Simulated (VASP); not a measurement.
# Ta16Cu: single point with PBE+D3(BJ)

System: Ta16Cu, a slab with vacuum.

```
Ta Cu
1.0
     6.57000    0.00000    0.00000
     0.00000    6.57000    0.00000
     0.00000    0.00000   21.90992
Ta Cu
16 1
Direct
  0.25000 0.25000 0.18257
  0.25000 0.75000 0.18257
  0.75000 0.25000 0.18257
  0.75000 0.75000 0.18257
  0.00000 0.00000 0.25753
  0.00000 0.50000 0.25753
  0.50000 0.00000 0.25753
  0.50000 0.50000 0.25753
  0.25000 0.25000 0.33265
  0.25000 0.75000 0.33265
  0.75000 0.25000 0.33265
  0.75000 0.75000 0.33265
  0.00000 0.00000 0.40210
  0.00000 0.50000 0.40210
  0.50000 0.00000 0.40210
  0.50000 0.50000 0.40210
  0.00000 0.00000 0.50251
```

```json
{
 "Program": "VASP 6.6.1",
 "Task": "single point",
 "Functional": "PBE",
 "Dispersion": "D3(BJ)",
 "Potentials or basis": "VASP PAW PBE potentials, release 64 (Ta_pv, Cu)",
 "Cutoff": "520 eV",
 "k mesh": "4 × 4 × 1",
 "Occupations": "gaussian, width 0.1 eV",
 "Spin": "no spin polarisation",
 "Dipole correction": "yes",
 "Further INCAR settings": "LREAL = Auto; ALGO = Normal; EDIFF = 1e-06; NBANDS = 108"
}
```

```yaml
Largest_force: 2.942 eV/Å
Band_gap_on_the_k_mesh: zero (an odd number of electrons rules out a gap without spin polarisation)
Dispersion_energy_per_atom: -0.406 eV
```

Forces in eV/Å, atoms in the order of the input:
```
Ta   0.009  0.009  0.513
Ta   0.009 -0.009  0.513
Ta  -0.009  0.009  0.513
Ta  -0.009 -0.009  0.513
Ta   0.000  0.000 -0.770
Ta   0.000  0.000 -0.494
Ta   0.000  0.000 -0.494
Ta   0.000  0.000 -0.484
Ta   0.081  0.081 -0.125
Ta   0.081 -0.081 -0.125
Ta  -0.081  0.081 -0.125
Ta  -0.081 -0.081 -0.125
Ta   0.000  0.000 -2.578
Ta   0.000  0.000  0.344
Ta   0.000  0.000  0.344
Ta   0.000  0.000 -0.362
Cu   0.000  0.000  2.942
```

Levels at points of the mesh, in eV from the Fermi level:
| k point | band 89 | band 90 | band 91 | band 92 | band 93 | band 94 | band 95 | band 96 | band 97 | band 98 |
| --- | --- | --- | --- | --- | --- | --- | --- | --- | --- | --- |
| (0.00, 0.00, 0.00) | -0.12 | -0.11 | -0.07 | -0.05 | 0.15 | 0.19 | 0.19 | 0.19 | 0.37 | 0.37 |
| (0.50, 0.00, 0.00) | -0.66 | -0.57 | -0.43 | -0.42 | -0.38 | -0.05 | 0.12 | 0.31 | 0.31 | 0.34 |
| (0.50, 0.50, 0.00) | -1.00 | -0.93 | -0.87 | -0.87 | -0.83 | -0.75 | -0.12 | -0.12 | -0.10 | -0.04 |

It took 20 min on 1 thread of Intel(R) Xeon(R) 6975P-C (Granite Rapids) (shared host), peak memory 1 GiB.

Caveat: spin-orbit coupling is left out, which moves the levels of the heavy elements.
